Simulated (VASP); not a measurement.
Set up this calculation in VASP 6.6.1, as the native input.

```
Task                   : single point
Functional             : r2SCAN
Potentials or basis    : VASP PAW PBE potentials, release 64 (C)
Cutoff                 : 660 eV
k mesh                 : 9 × 9 × 4
Occupations            : gaussian, width 0.1 eV
Spin                   : no spin polarisation
Dipole correction      : no
Further INCAR settings : ALGO = Normal; EDIFF = 1e-06; NBANDS = 16
```

Crystal: C.

```
C
1.0
     1.22805   -2.12706    0.00000
     1.22805    2.12706    0.00000
     0.00000    0.00000    7.17327
C
4
Direct
  0.08338 0.91662 0.75314
  0.58338 0.41662 0.24686
  0.91662 0.08338 0.24686
  0.41662 0.58338 0.75314
```

These files were run (other wordings do the same):

POSCAR

```
C
1.0
    1.2280479700     -2.1270618200      0.0000000000
    1.2280479700      2.1270618200      0.0000000000
    0.0000000000      0.0000000000      7.1732677600
C
4
Direct
    0.0833794600      0.9166205400      0.7531376000
    0.5833794600      0.4166205400      0.2468624000
    0.9166205400      0.0833794600      0.2468624000
    0.4166205400      0.5833794600      0.7531376000
```

INCAR.step1

```
SYSTEM = C
PREC = Accurate
ENCUT = 660
ISMEAR = 0
SIGMA = 0.1
LREAL = .False.
LASPH = .True.
NELM = 120
NBANDS = 16
GGA = PE
ALGO = Normal
EDIFF = 1E-5
LWAVE = .True.
LCHARG = .False.
GGA_COMPAT = .False.
```

INCAR.step2

```
SYSTEM = C
PREC = Accurate
ENCUT = 660
EDIFF = 1E-6
ISMEAR = 0
SIGMA = 0.1
LREAL = .False.
LASPH = .True.
NELM = 120
ALGO = Normal
ISIF = 2
LWAVE = .False.
LCHARG = .False.
METAGGA = R2SCAN
LMIXTAU = .True.
NBANDS = 16
ISTART = 1
GGA_COMPAT = .False.
```

KPOINTS

```
regular mesh
0
Gamma
  9 9 4
  0 0 0
```

Potentials or basis: VASP PAW PBE potentials, release 64 (C).

Launch:

```console
$ cat potpaw_PBE.64/C/POTCAR > POTCAR
$ cp INCAR.step1 INCAR
$ mpirun -np 1 vasp_std > vasp.out
$ cp INCAR.step2 INCAR
$ mpirun -np 1 vasp_std > vasp.out
```

Results of the run:

* Pressure: -0.1 GPa
* Largest force: 0.021 eV/Å

Caveat: the PAW data sets were made with another functional, which shifts forces and pressure a little.

Wall time 2.3 min on 1 thread of Intel Xeon 8481C, on a shared host, peak memory 0.2 GiB.
